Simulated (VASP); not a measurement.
A run of VASP 6.6.1 is set up as follows.

INCAR

```
PREC = Accurate
ENCUT = 520
EDIFF = 1E-6
ISMEAR = 0
SIGMA = 0.05
LREAL = F
LASPH = T
NELM = 120
ALGO = Normal
ISIF = 2
LWAVE = F
LCHARG = F
LDIPOL = T
IDIPOL = 3
DIPOL = 0.5 0.5 0.399
GGA = PE
IVDW = 12
NBANDS = 50
GGA_COMPAT = F
NELMDL = -8
```

File KPOINTS:

```
regular mesh
0
Gamma
  7 7 1
```

POSCAR

```
SnO
1.0
    3.8201710175      0.0000000000      0.0000000000
    0.0000000000      3.8201710175      0.0000000000
    0.0000000000      0.0000000000     22.2260715637
Sn O
4 4
Direct
    0.5000000000      0.0000000000      0.2024649290
    0.0000000000      0.5000000000      0.3087831227
    0.1250000000      0.6250000000      0.4896517925
   -0.3750000000      1.1250000000      0.5959699862
    0.0000000000      0.0000000000      0.2556240258
    0.5000000000      0.5000000000      0.2556240258
   -0.3750000000      0.6250000000      0.5428108894
    0.1250000000      1.1250000000      0.5428108894
```

Potentials or basis: VASP PAW PBE potentials, release 64 (Sn_d, O).

Command:

```sh
$ cat potpaw_PBE.64/Sn_d/POTCAR potpaw_PBE.64/O/POTCAR > POTCAR
$ mpirun -np 1 vasp_std > vasp.out
```

**Question.** Estimate the band gap on the k mesh.

**Answer.** 2.31 eV (least direct gap 2.51 eV).

**Question.** Predict the dispersion energy per atom.

**Answer.** -0.157 eV.

**Question.** Predict the largest force.

**Answer.** 0.083 eV/Å.

Forces on the atoms (eV/Å):
```
Sn  -0.005 -0.005 -0.082
Sn  -0.032 -0.032 -0.010
Sn   0.032  0.032  0.010
Sn   0.005  0.005  0.082
O    0.010 -0.026 -0.003
O   -0.026  0.010 -0.003
O    0.026 -0.010  0.003
O   -0.010  0.026  0.003
```

Caveat: the cell differs from its parent crystal (layers slid over each other); spin-orbit coupling is left out, which moves the levels of the heavy elements.

Run time: the PBE+D3(BJ) single point behind this (8 atoms in its input) took 8.4 min (wall time) on one MPI rank of virtual AMD Turin. The host was shared, so the time is rough.
